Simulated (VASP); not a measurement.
**BaTiO3: single point with PBE**

Crystal: BaTiO3.

```
Ba Ti O
1.0
     4.01925    0.00000    0.00000
     0.00000    4.01925    0.00000
     0.00000    0.00000    4.01925
Ba Ti O
1 1 3
Direct
  0.50000 0.50000 0.50000
  0.00000 0.00000 0.00000
  0.50000 0.02111 0.02111
  0.00000 0.50000 0.00000
  0.00000 0.00000 0.50000
```

This cell differs from its parent crystal: atom 3 (O) moved -0.120 Å towards its neighbour atom 1 (Ba) at 2.842 Å.

- Program: VASP 6.6.1
- Task: single point
- Functional: PBE
- Potentials or basis: VASP PAW PBE potentials, release 64 (Ba_sv, Ti_sv, O_h)
- Cutoff: 1340 eV
- k mesh: 8 × 8 × 8
- Occupations: gaussian, width 0.05 eV
- Spin: no spin polarisation

| Item | Value |
| --- | --- |
| Pressure | 1.6 GPa |
| Largest force | 0.672 eV/Å |
| Band gap on the k mesh | 1.71 eV (least direct gap 1.88 eV) |

Forces in eV/Å, atoms in the order of the input:
```
Ba   0.000  0.083  0.083
Ti   0.000  0.060  0.060
O    0.000 -0.475 -0.475
O    0.000  0.383 -0.051
O    0.000 -0.051  0.383
```

Stress tensor (GPa, compression positive):
```
1.46 0.00 0.00
0.00 1.68 0.11
0.00 0.11 1.68
```

Levels at points of the mesh, in eV from the valence-band top:
| k point | band 17 | band 18 | band 19 | band 20 | band 21 | band 22 | band 23 | band 24 |
| --- | --- | --- | --- | --- | --- | --- | --- | --- |
| (0.00, 0.00, 0.00) | -1.08 | -0.22 | -0.19 | -0.17 | 1.71 | 1.72 | 1.82 | 3.81 |
| (0.50, 0.00, 0.00) | -1.78 | -1.64 | -0.72 | -0.72 | 1.86 | 3.33 | 3.38 | 3.81 |
| (0.00, 0.50, 0.00) | -1.83 | -1.82 | -0.73 | -0.72 | 1.91 | 3.41 | 3.43 | 3.83 |
| (0.50, 0.50, 0.00) | -1.73 | -0.89 | -0.89 | -0.09 | 3.38 | 3.42 | 3.80 | 4.63 |
| (0.00, 0.50, 0.50) | -1.63 | -0.89 | -0.88 | -0.10 | 3.42 | 3.44 | 3.83 | 4.65 |
| (0.50, 0.50, 0.50) | -2.38 | -0.03 | -0.01 | 0.00 | 4.02 | 4.05 | 4.07 | 6.59 |

It took 8.2 min on 1 thread of Intel(R) Xeon(R) Platinum 8559C (Emerald Rapids), with other jobs on the host, peak memory 0.88 GiB.

Caveat: the cell differs from its parent crystal (atom 3 (O) moved -0.120 Å towards its neighbour atom 1 (Ba) at 2.842 Å); spin-orbit coupling is left out, which moves the levels of the heavy elements. A k mesh can miss the band edges.
